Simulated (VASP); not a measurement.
# Ti7BeO15 (a cell with a defect) in VASP: a series of runs, part 2 of 3

VASP 6.6.1. The steps go on from the part before.

### Step 3. Single point, PBE0

Contents of POSCAR:

```
Ti7BeO15
1.0
    4.6435389800      4.6435389800      0.0000000000
   -4.6435389800      4.6435389800      0.0000000000
    0.0000000000      0.0000000000      5.9273749100
Ti Be O
7 1 15
Direct
    0.0051370200      0.5030692700     -0.0333797400
    0.4877404500      0.0566930900     -0.0174411800
   -0.0046086000     -0.0081698400      0.2095892500
    0.0054278300      0.5091073400      0.4539807500
    0.4979622000     -0.0208568700      0.4737911700
   -0.0094397600      0.0128923400      0.7132647600
    0.5036528300      0.4727849700      0.7062708600
    0.5869503500      0.4013444600      0.2486464200
    0.1891039600      0.5189325800      0.2471599300
    0.6942976700     -0.0162444100      0.2576278900
   -0.0028925300      0.2073662800      0.0299581600
   -0.0010747400      0.8008276800     -0.0023726200
    0.4978483900      0.3309555900      0.0162407800
    0.2972691200     -0.0154046200      0.2618743000
    0.7905939900      0.5118717600      0.2556699600
    0.2050332200      0.4927373600      0.7551356500
    0.6947406800      0.0194877000      0.7845784200
   -0.0087314900      0.2103127800      0.5076833600
    0.4997688300      0.7144554800      0.5661675000
   -0.0068121100      0.8038323200      0.5208938100
    0.5116295100      0.2944156300      0.4733706300
    0.2916116900      0.0257811800      0.7742763100
    0.7836876200      0.4985122300      0.7791752000
```

Contents of INCAR.step1:

```
  ALGO = Normal
  EDIFF = 1E-5
  ENCUT = 520
  GGA = PE
  GGA_COMPAT = False
  ISIF = 2
  ISMEAR = -1
  LASPH = True
  LCHARG = False
  LREAL = False
  LWAVE = True
  NBANDS = 105
  NELM = 120
  PREC = Accurate
  SIGMA = 0.01
```

Contents of INCAR.step2:

```
  AEXX = 0.25
  ALGO = Normal
  EDIFF = 1E-6
  ENCUT = 520
  GGA = PE
  GGA_COMPAT = False
  ISIF = 2
  ISMEAR = -1
  ISTART = 1
  LASPH = True
  LCHARG = False
  LHFCALC = True
  LREAL = False
  LWAVE = False
  NBANDS = 105
  NELM = 120
  PREC = Accurate
  PRECFOCK = Fast
  SIGMA = 0.01
```

Contents of KPOINTS:

```
k-points
0
Gamma
  1 1 1
```

Potentials or basis: VASP PAW PBE potentials, release 64 (Ti_sv, Be, O).

On the command line:

```console
cat potpaw_PBE.64/Ti_sv/POTCAR potpaw_PBE.64/Be/POTCAR potpaw_PBE.64/O/POTCAR > POTCAR
cp INCAR.step1 INCAR
mpirun -np 1 vasp_gam > vasp.out
cp INCAR.step2 INCAR
mpirun -np 1 vasp_gam > vasp.out
```

OUTCAR:

```text
AEXX = 0.25
   EDIFF = 1E-6
   ENCUT = 520
   GGA = PE
   ISIF = 2
   ISMEAR = -1
   ISTART = 1
   LASPH = True
   LHFCALC = True
   LREAL = False
   NELM = 120
   PREC = Accurate
   PRECFOCK = Fast

 ion  position               nearest neighbor table
   1  0.005  0.503  0.967-  16 1.82  23 1.83  12 1.96  11 1.98   9 2.06  15 2.22   4 2.89
   2  0.488  0.057  0.983-  22 1.80  17 1.81  13 1.81  14 2.13  10 2.17
   3  0.995  0.992  0.210-  11 1.77  12 1.78  10 2.00  14 2.01  20 2.22  18 2.28
   4  0.005  0.509  0.454-   9 1.72  15 1.84  20 1.98  18 1.99  16 2.22  23 2.42   1 2.89
   5  0.498  0.979  0.474-  10 1.82  14 1.82  19 1.82  21 2.07  22 2.26  17 2.27
   6  0.991  0.013  0.713-  18 1.78  20 1.78  17 1.99  22 2.01  12 2.19  11 2.27
   7  0.504  0.473  0.706-  19 1.79  21 1.81  23 1.90  16 1.99  13 2.06
   8  0.587  0.401  0.249-  15 1.52  13 1.57  21 1.58
   9  0.189  0.519  0.247-   4 1.72   1 2.06
  10  0.694  0.984  0.258-   5 1.82   3 2.00   2 2.17
  11  0.997  0.207  0.030-   3 1.77   1 1.98   6 2.27
  12  0.999  0.801  0.998-   3 1.78   1 1.96   6 2.19
  13  0.498  0.331  0.016-   8 1.57   2 1.81   7 2.06
  14  0.297  0.985  0.262-   5 1.82   3 2.01   2 2.13
  15  0.791  0.512  0.256-   8 1.52   4 1.84   1 2.22
  16  0.205  0.493  0.755-   1 1.82   7 1.99   4 2.22
  17  0.695  0.019  0.785-   2 1.81   6 1.99   5 2.27
  18  0.991  0.210  0.508-   6 1.78   4 1.99   3 2.28
  19  0.500  0.714  0.566-   7 1.79   5 1.82
  20  0.993  0.804  0.521-   6 1.78   4 1.98   3 2.22
  21  0.512  0.294  0.473-   8 1.58   7 1.81   5 2.07
  22  0.292  0.026  0.774-   2 1.80   6 2.01   5 2.26
  23  0.784  0.499  0.779-   1 1.83   7 1.90   4 2.42

  LATTYP: Found a simple tetragonal cell.
 ALAT       =     6.5669558029
 C/A-ratio  =     0.9026061828

  Lattice vectors:

 A1 = (   4.6435389800,   4.6435389800,   0.0000000000)
 A2 = (  -4.6435389800,   4.6435389800,   0.0000000000)
 A3 = (   0.0000000000,   0.0000000000,   5.9273749100)

Analysis of symmetry for initial positions (statically):
[... 176 lines left out ...]
   HFSCREEN=    0.0000 screening length (either q_TF or 0.3 A-1)
   HFSCREENC=   0.0000 screening length for correlation (either q_TF or 0.3 A-1)
   ENCUTFOCK=  -1.0 apply spherical cutoff to Coloumb kernel
   IVDW    =     0    specifies the selected vdW correction
   LEPSILON=     F    determine dielectric tensor
   LRPA    =     F    only Hartree local field effects (RPA)
 non-spin polarized calculation
  energy-cutoff  :      520.00
  volume of cell :      255.62
 maximum number of plane-waves:      3432
 NGX is ok and might be reduce to    50
  NGX = 28; NGY = 28; NGZ = 24

 number of electron     176.0000013 magnetization

 Free energy of the ion-electron system (eV)
  ---------------------------------------------------
  ext. energy  EPLUGINS =         0.00000000
  ---------------------------------------------------
  free energy    TOTEN  =      -263.89196980 eV

  energy without entropy =     -263.89196980  energy(sigma->0) =     -263.89196980

 E-fermi :   2.5577     XC(G=0):  -8.4449

 val. band max:        2.1589785349   @ k =   0.0000   0.0000   0.0000
 cond. band min:       7.2396016903   @ k =   0.0000   0.0000   0.0000
 fundamental gap:      5.0806231554
 Fermi energy:         2.5577012248

 k-point     1 :       0.0000    0.0000    0.0000
  band No.  band energies     occupation
      1     -58.5206      2.00000
      2     -58.4845      2.00000
      3     -58.4006      2.00000
      4     -58.3301      2.00000
      5     -58.2371      2.00000
      6     -58.1786      2.00000
[... 92 lines left out ...]
     99       8.4838      0.00000
    100       8.5044      0.00000
 [bands above 100 left out]

------------------------ aborting loop because EDIFF is reached ----------------------------------------

  FORCE on cell =-STRESS in cart. coord.  units (eV):
  Direction    XX          YY          ZZ          XY          YZ          ZX
  --------------------------------------------------------------------------------------
  -------------------------------------------------------------------------------------
  Total       -5.7531398     -6.2792455     -1.4698064     -5.0197078      1.1228158     -2.1439270
  in kB      -36.0599339    -39.3574963     -9.2125557    -31.4628770      7.0376640    -13.4378563
  external PRESSURE =     -28.2099953 kB  Pullay stress =       0.0000000 kB

 VOLUME and BASIS-vectors are now :
 -----------------------------------------------------------------------------
  energy-cutoff  :      520.00
  volume of cell :      255.62
      direct lattice vectors                 reciprocal lattice vectors
     4.643538980  4.643538980  0.000000000     0.107676495  0.107676495  0.000000000
    -4.643538980  4.643538980  0.000000000    -0.107676495  0.107676495  0.000000000
     0.000000000  0.000000000  5.927374910     0.000000000  0.000000000  0.168708748

 POSITION                                       TOTAL-FORCE (eV/Angst)
 -----------------------------------------------------------------------------------
     -2.31217      2.35988      5.72952        -0.017277     -0.002359      0.094316
      2.00159      2.52810      5.82399        -0.103827      0.120095     -0.058970
      0.01654      9.22774      1.24231        -0.005282      0.012820     -0.008521
     -2.33886      2.38926      2.69091         0.127926      0.093055     -0.115364
     -2.23438      6.85900      2.80834         0.124704     -0.114004      0.088817
      4.53984      4.65957      4.22779        -0.007727      0.003588     -0.008301
[... 15 lines left out ...]
      1.23439      1.47383      4.58943         0.140473      0.191273      0.030916
      1.32422      5.95394      4.61846         0.113430      0.068209     -0.025996
 -----------------------------------------------------------------------------------
    total drift:                               -0.003149      0.000784     -0.003805

  FREE ENERGIE OF THE ION-ELECTRON SYSTEM (eV)
  ---------------------------------------------------
  free  energy   TOTEN  =      -263.8919697962 eV

  energy  without entropy=     -263.8919697962  energy(sigma->0) =     -263.89196980
```

OUTCAR.step1:

```text
EDIFF = 1E-5
   ENCUT = 520
   GGA = PE
   ISIF = 2
[... 369 lines left out ...]
     -2.23438      6.85900      2.80834        -0.033175      0.039534      0.093735
      4.53984      4.65957      4.22779        -0.008833     -0.007160      0.115483
[... 15 lines left out ...]
      1.23439      1.47383      4.58943        -0.023999     -0.030281     -0.060765
      1.32422      5.95394      4.61846        -0.006068     -0.000146     -0.033660
 -----------------------------------------------------------------------------------
    total drift:                               -0.000831      0.000880     -0.005221

  FREE ENERGIE OF THE ION-ELECTRON SYSTEM (eV)
  ---------------------------------------------------
  free  energy   TOTEN  =      -199.8144957471 eV

  energy  without entropy=     -199.8144957471  energy(sigma->0) =     -199.81449575
```

OSZICAR.step1:

```text
N       E                     dE             d eps       ncg     rms          rms(c)
DAV:   1     0.345209057159E+04    0.34521E+04   -0.97267E+04   210   0.209E+03
DAV:   2     0.647799723197E+03   -0.28043E+04   -0.26879E+04   210   0.659E+02
DAV:   3    -0.162611640308E+03   -0.81041E+03   -0.77238E+03   267   0.287E+02
DAV:   4    -0.253407959117E+03   -0.90796E+02   -0.90384E+02   284   0.107E+02
DAV:   5    -0.259441115030E+03   -0.60332E+01   -0.60282E+01   340   0.241E+01    0.628E+01
DAV:   6    -0.202550307155E+03    0.56891E+02   -0.40557E+02   299   0.104E+02    0.266E+01
DAV:   7    -0.200772266073E+03    0.17780E+01   -0.85854E+01   300   0.421E+01    0.169E+01
DAV:   8    -0.199878352472E+03    0.89391E+00   -0.11854E+01   300   0.187E+01    0.612E+00
DAV:   9    -0.199810080605E+03    0.68272E-01   -0.25304E+00   308   0.796E+00    0.250E+00
DAV:  10    -0.199801433932E+03    0.86467E-02   -0.33004E-01   308   0.362E+00    0.138E+00
DAV:  11    -0.199815338011E+03   -0.13904E-01   -0.13291E-01   284   0.201E+00    0.518E-01
DAV:  12    -0.199814127291E+03    0.12107E-02   -0.25788E-02   316   0.939E-01    0.253E-01
DAV:  13    -0.199814237755E+03   -0.11046E-03   -0.12620E-02   316   0.477E-01    0.113E-01
DAV:  14    -0.199814380605E+03   -0.14285E-03   -0.13152E-03   292   0.205E-01    0.104E-01
DAV:  15    -0.199814440159E+03   -0.59554E-04   -0.11135E-03   316   0.142E-01    0.285E-02
DAV:  16    -0.199814481260E+03   -0.41101E-04   -0.12970E-04   268   0.614E-02    0.199E-02
DAV:  17    -0.199814492318E+03   -0.11058E-04   -0.45950E-05   212   0.316E-02    0.107E-02
DAV:  18    -0.199814495747E+03   -0.34288E-05   -0.15980E-05   172   0.192E-02
   1 F= -.19981450E+03 E0= -.19981450E+03  d E =0.000000E+00
```

It took 3.2 min on 1 thread of Intel Xeon (Emerald Rapids), shared host; peak memory 0.36 GiB.

Results:

```
Free energy   : -263.8920 eV
Pressure      : -2.8 GPa
Largest force : 0.639 eV/Å
```

Forces on the atoms (eV/Å):
```
Ti  -0.017 -0.002  0.094
Ti  -0.104  0.120 -0.059
Ti  -0.005  0.013 -0.009
Ti   0.128  0.093 -0.115
Ti   0.125 -0.114  0.089
Ti  -0.008  0.004 -0.008
Ti  -0.069  0.139 -0.185
Be   0.043  0.083 -0.021
O   -0.424 -0.463  0.119
O   -0.228 -0.090 -0.040
O    0.183 -0.185 -0.051
O   -0.174  0.175  0.068
O    0.241 -0.158 -0.135
O    0.107  0.208 -0.095
O    0.274  0.109  0.006
O   -0.126 -0.121  0.025
O   -0.190 -0.111 -0.022
O    0.202 -0.207  0.065
O   -0.004 -0.007  0.092
O   -0.197  0.200 -0.023
O   -0.012  0.055  0.200
O    0.140  0.191  0.031
O    0.113  0.068 -0.026
```

Stress tensor (GPa, compression positive):
```
-3.61 -3.15 -1.34
-3.15 -3.94  0.70
-1.34  0.70 -0.92
```

Caveat: the k points lie up to 1.06 Å⁻¹ apart, too coarse for converged energies, forces and pressures; the PAW data sets were made with another functional, which shifts forces and pressure a little.

### Step 4. Single point, PBE

Contents of INCAR:

```
PREC = Accurate
ENCUT = 520
EDIFF = 1E-6
ISMEAR = -1
SIGMA = 0.01
LREAL = F
LASPH = T
NELM = 120
ALGO = Normal
ISIF = 2
LWAVE = F
LCHARG = T
GGA = PE
LELF = T
LVHAR = T
NBANDS = 105
GGA_COMPAT = F
```

Contents of KPOINTS:

```
Automatic mesh
0
Gamma
  1 1 1
```

Contents of POSCAR:

```
Ti7BeO15
1.0
    4.6435389800      4.6435389800      0.0000000000
   -4.6435389800      4.6435389800      0.0000000000
    0.0000000000      0.0000000000      5.9273749100
Ti Be O
7 1 15
Direct
   -0.0008343852      0.5083384699     -0.0301573635
    0.4939899309      0.0913149436     -0.0311576377
   -0.0025600087      0.0200064004      0.2120930461
    0.0092811755      0.4889418415      0.4609340630
    0.4976862496     -0.0233387725      0.4598938048
   -0.0060654169     -0.0248685325      0.7187068584
    0.4995290252      0.4955805281      0.7056808559
    0.5636246430      0.5027025745      0.2500725907
    0.1873966179      0.4957153391      0.2485803619
    0.6951518042      0.0171307919      0.2568060943
   -0.0046181372      0.2109079959      0.0023423523
   -0.0011918711      0.8039907743      0.0293600460
    0.4975714665      0.3744892651      0.0261805609
    0.3017209516      0.0179972647      0.2528071908
    0.7982379422      0.4941446621      0.2604134247
    0.2036321874      0.5170011516      0.7581344302
    0.6945030534     -0.0157244292      0.7911875107
   -0.0025076779      0.1930847364      0.5297967562
    0.5026316157      0.6799024437      0.4551309882
   -0.0018937065      0.7923907855      0.5026285742
    0.5027036513      0.2693796704      0.5596529746
    0.2980096659     -0.0144039924      0.7855069184
    0.7826585532      0.5277833374      0.7773069985
```

Potentials or basis: VASP PAW PBE potentials, release 64 (Ti_sv, Be, O).

On the command line:

```console
cat potpaw_PBE.64/Ti_sv/POTCAR potpaw_PBE.64/Be/POTCAR potpaw_PBE.64/O/POTCAR > POTCAR
mpirun -np 1 vasp_gam > vasp.out
```

OUTCAR:

```text
PREC = Accurate
   ENCUT = 520
   EDIFF = 1E-6
   ISMEAR = -1
   LREAL = F
   LASPH = T
   NELM = 120
   ISIF = 2
   GGA = PE

 ion  position               nearest neighbor table
   1  0.999  0.508  0.970-  23 1.83  16 1.84  11 1.96  12 1.97   9 2.07  15 2.17   4 2.91
   2  0.494  0.091  0.969-  22 1.82  17 1.83  13 1.89  14 2.16  10 2.21
   3  0.997  0.020  0.212-  11 1.77  12 1.78  10 2.00  14 2.01  18 2.20  20 2.28
   4  0.009  0.489  0.461-   9 1.72  15 1.83  18 1.99  20 2.01  16 2.18  23 2.41   1 2.91
   5  0.498  0.977  0.460-  10 1.79  14 1.80  19 1.95  21 2.01  22 2.33  17 2.35
   6  0.994  0.975  0.719-  20 1.76  18 1.82  17 2.01  22 2.04  12 2.16  11 2.29
   7  0.500  0.496  0.706-  21 1.72  19 1.92  23 1.92  16 1.97  13 2.06
   8  0.564  0.503  0.250-  15 1.54  13 1.63  19 1.73
   9  0.187  0.496  0.249-   4 1.72   1 2.07
  10  0.695  0.017  0.257-   5 1.79   3 2.00   2 2.21
  11  0.995  0.211  0.002-   3 1.77   1 1.96   6 2.29
  12  0.999  0.804  0.029-   3 1.78   1 1.97   6 2.16
  13  0.498  0.374  0.026-   8 1.63   2 1.89   7 2.06
  14  0.302  0.018  0.253-   5 1.80   3 2.01   2 2.16
  15  0.798  0.494  0.260-   8 1.54   4 1.83   1 2.17
  16  0.204  0.517  0.758-   1 1.84   7 1.97   4 2.18
  17  0.695  0.984  0.791-   2 1.83   6 2.01   5 2.35
  18  0.997  0.193  0.530-   6 1.82   4 1.99   3 2.20
  19  0.503  0.680  0.455-   8 1.73   7 1.92   5 1.95
  20  0.998  0.792  0.503-   6 1.76   4 2.01   3 2.28
  21  0.503  0.269  0.560-   7 1.72   5 2.01
  22  0.298  0.986  0.786-   2 1.82   6 2.04   5 2.33
  23  0.783  0.528  0.777-   1 1.83   7 1.92   4 2.41

  LATTYP: Found a simple tetragonal cell.
 ALAT       =     6.5669558029
 C/A-ratio  =     0.9026061828

  Lattice vectors:

 A1 = (   4.6435389800,   4.6435389800,   0.0000000000)
 A2 = (  -4.6435389800,   4.6435389800,   0.0000000000)
 A3 = (   0.0000000000,   0.0000000000,   5.9273749100)

Analysis of symmetry for initial positions (statically):
=====================================================================
 Subroutine PRICEL returns:
[... 166 lines left out ...]
   GGA     = PE    functional components
   LHFCALC =     F    Hartree Fock is set to
   AEXX    =    0.0000 exact exchange contribution
   IVDW    =     0    specifies the selected vdW correction
   LEPSILON=     F    determine dielectric tensor
   LRPA    =     F    only Hartree local field effects (RPA)
 non-spin polarized calculation
  energy-cutoff  :      520.00
  volume of cell :      255.62
 maximum number of plane-waves:      3432
 NGX is ok and might be reduce to    50
   NGX = 25   NGY = 25   NGZ = 23

 number of electron     175.9999992 magnetization

 Free energy of the ion-electron system (eV)
  ---------------------------------------------------
  ext. energy  EPLUGINS =         0.00000000
  ---------------------------------------------------
  free energy    TOTEN  =      -198.85743700 eV

  energy without entropy =     -198.85743700  energy(sigma->0) =     -198.85743700

 E-fermi :   4.0713     XC(G=0): -10.7704

 val. band max:        3.7910393223   @ k =   0.0000   0.0000   0.0000
 cond. band min:       6.1947771322   @ k =   0.0000   0.0000   0.0000
 fundamental gap:      2.4037378099
 Fermi energy:         4.0712878219

 k-point     1 :       0.0000    0.0000    0.0000
  band No.  band energies     occupation
      1     -52.9832      2.00000
      2     -52.9410      2.00000
      3     -52.7067      2.00000
      4     -52.5839      2.00000
      5     -52.5316      2.00000
      6     -52.5132      2.00000
[... 92 lines left out ...]
     99       7.3827      0.00000
    100       7.4082      0.00000
 [bands above 100 left out]

------------------------ aborting loop because EDIFF is reached ----------------------------------------

  FORCE on cell =-STRESS in cart. coord.  units (eV):
  Direction    XX          YY          ZZ          XY          YZ          ZX
  --------------------------------------------------------------------------------------
  -------------------------------------------------------------------------------------
  Total        3.5199436      3.5656861      4.5500959     -1.2998968     -2.1715834      1.3823673
  in kB       22.0625501     22.3492581     28.5194108     -8.1475844    -13.6112027      8.6644990
  external PRESSURE =      24.3104063 kB  Pullay stress =       0.0000000 kB

 VOLUME and BASIS-vectors are now :
 -----------------------------------------------------------------------------
  energy-cutoff  :      520.00
  volume of cell :      255.62
      direct lattice vectors                 reciprocal lattice vectors
     4.643538980  4.643538980  0.000000000     0.107676495  0.107676495  0.000000000
    -4.643538980  4.643538980  0.000000000    -0.107676495  0.107676495  0.000000000
     0.000000000  0.000000000  5.927374910     0.000000000  0.000000000  0.168708748

 POSITION                                       TOTAL-FORCE (eV/Angst)
 -----------------------------------------------------------------------------------
      2.27917      7.00015      5.74862        -0.009561      0.039536      0.064898
      1.86984      2.71789      5.74269        -0.016400      0.031874      0.194251
      4.53875      4.72455      1.25716        -0.014487      0.024501      0.139709
     -2.22732      2.31352      2.73213        -0.098296     -0.033536      0.149326
     -2.22414      6.84619      2.72596         0.019040     -0.033870      0.170657
      0.08731      9.14343      4.26005        -0.081421      0.096552      0.136064
[... 15 lines left out ...]
     -3.19283      5.96047      4.65599        -0.075409      0.009258     -0.044608
      1.18352      6.08509      4.60739        -0.071712      0.006918     -0.006580
 -----------------------------------------------------------------------------------
    total drift:                               -0.000804     -0.001425      0.000114

  FREE ENERGIE OF THE ION-ELECTRON SYSTEM (eV)
  ---------------------------------------------------
  free  energy   TOTEN  =      -198.8574370040 eV

  energy  without entropy=     -198.8574370040  energy(sigma->0) =     -198.85743700
```

Wall time 77 s (1 thread of Intel Xeon 8481C, shared host); peak memory 0.32 GiB.

What came out:

- Free energy: -198.8574 eV
- Pressure: 2.4 GPa
- Largest force: 0.335 eV/Å

Forces in eV/Å, atoms in the order of the input:
```
Ti  -0.010  0.040  0.065
Ti  -0.016  0.032  0.194
Ti  -0.014  0.025  0.140
Ti  -0.098 -0.034  0.149
Ti   0.019 -0.034  0.171
Ti  -0.081  0.097  0.136
Ti  -0.037 -0.019  0.035
Be   0.037 -0.176  0.001
O    0.038  0.174 -0.085
O    0.054  0.005 -0.075
O   -0.045  0.069 -0.028
O    0.035 -0.016 -0.072
O    0.242 -0.231  0.005
O   -0.018 -0.066 -0.012
O   -0.066 -0.002 -0.079
O    0.019  0.069 -0.030
O    0.040  0.083 -0.066
O   -0.070  0.054 -0.051
O    0.041 -0.041 -0.036
O    0.021 -0.036 -0.060
O    0.058 -0.006 -0.251
O   -0.075  0.009 -0.045
O   -0.072  0.007 -0.007
```

Caveat: the k points lie up to 1.06 Å⁻¹ apart, too coarse for converged energies, forces and pressures.

(Part 2 of 3 ends here.)
